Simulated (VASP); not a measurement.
Wanted: the native input for a VASP 6.6.1 run.

- Task: single point
- Functional: PBEsol
- Potentials or basis: VASP PAW PBE potentials, release 64 (Sn_d, Se)
- Cutoff: 520 eV
- k mesh: 12 × 12 × 1
- Occupations: fermi-dirac, width 0.02 eV
- Spin: no spin polarisation
- Dipole correction: yes
- Further INCAR settings: ALGO = Normal; EDIFF = 1e-06; NBANDS = 20

The structure of SnSe2 lies in POSCAR:

```
SnSe2
1.0
    3.8020779803      0.0000000000      0.0000000000
   -1.9010389902      3.2926961181      0.0000000000
    0.0000000000      0.0000000000     30.0650267632
Sn Se
1 2
Direct
    0.0000000000      0.0000000000      0.2993511388
    0.3333333333      0.6666666667      0.3521309390
    0.6666666667      0.3333333333      0.2465713386
```

The input as run:

INCAR

```
SYSTEM = SnSe2
PREC = Accurate
ENCUT = 520
EDIFF = 1E-6
ISMEAR = -1
SIGMA = 0.02
LREAL = .FALSE.
LASPH = .TRUE.
NELM = 60
ALGO = Normal
ISIF = 2
LWAVE = .FALSE.
LCHARG = .FALSE.
LDIPOL = .TRUE.
IDIPOL = 3
DIPOL = 0.5 0.5 0.299
GGA = PS
NBANDS = 20
```

KPOINTS

```
Automatic mesh
0
G
  12 12 1
  0 0 0
```

Potentials or basis: VASP PAW PBE potentials, release 64 (Sn_d, Se).

The run is started by

```sh
$ cat potpaw_PBE.64/Sn_d/POTCAR potpaw_PBE.64/Se/POTCAR > POTCAR
$ mpirun -np 1 vasp_std > vasp.out
```

It gave:

```yaml
Largest_force: 0.021 eV/Å
Band_gap_on_the_k_mesh: 0.75 eV (least direct gap 1.10 eV)
```

Caveat: the PAW data sets were made with another functional, which shifts forces and pressure a little; spin-orbit coupling is left out, which moves the levels of the heavy elements.

Wall time 100 s on 1 thread of Intel(R) Xeon(R) 6975P-C (Granite Rapids), on a shared host, peak memory 0.5 GiB.
